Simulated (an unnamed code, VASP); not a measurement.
# Li5Sc in VASP and in the unnamed code

```xyz
6
Lattice="4.9596 0.0000 0.0000 0.0000 4.6630 2.6347 0.0000 -4.6630 2.6347" Properties=species:S:1:pos:R:3 pbc="T T T"
Li    0.0000   -1.5642    2.6570
Li    0.0000    1.5642    2.6570
Li    2.4798    0.0000    3.3376
Li    2.4798   -2.9647    3.5691
Li    2.4798    2.9647    3.5691
Sc    0.0000    0.0000    0.0171
```

Change from the starting cell: the structure that the rattled cell fell into.

Alike in both runs: task relaxation of cell and atoms; functional PBE; k mesh 8 × 8 × 8; occupations gaussian, width 0.1 eV; no spin polarisation.

|  | VASP | unnamed code |
| --- | --- | --- |
| version | VASP 6.6.1 | unnamed code |
| potentials or method | VASP PAW PBE potentials, release 64 (Li_sv, Sc_sv) | scalar-relativistic, plane waves, PAW |
| plane-wave cutoff (eV) | 600 | 420 |
| valence electrons in the cell | 26 | 26 |

|  | VASP | unnamed code | unnamed code less VASP |
| --- | --- | --- | --- |
| gap on the k mesh at the Fermi level, each at its own relaxed structure (eV) | none | none | - |
| relaxed volume (Å³/atom) | 20.12 | 20.25 | +0.131 |
| relaxed length of the cell vector where the two differ most in proportion (Å) | 4.944 | 4.952 | +0.0078 |

A gap of «none» marks a metal or a gap that the smearing closes.

Noted on VASP's run: the cutoff is under 1.25 times that of the potentials, so the pressure is a little rough.

Run times:

- unnamed code: 147 s of wall time on 1 thread of an Arm Neoverse V2, started by `dft run input.yaml --threads 1 --pin off --max-ram 2048MiB --backend cpu --events-out ev --progress --plain --runs-dir out`.

Each time is that of a single run on a host shared with other jobs, which can slow it. The unnamed code's time covers its whole relaxation, of 7 steps. The unnamed code was a development build. These times show the scale of the cost.
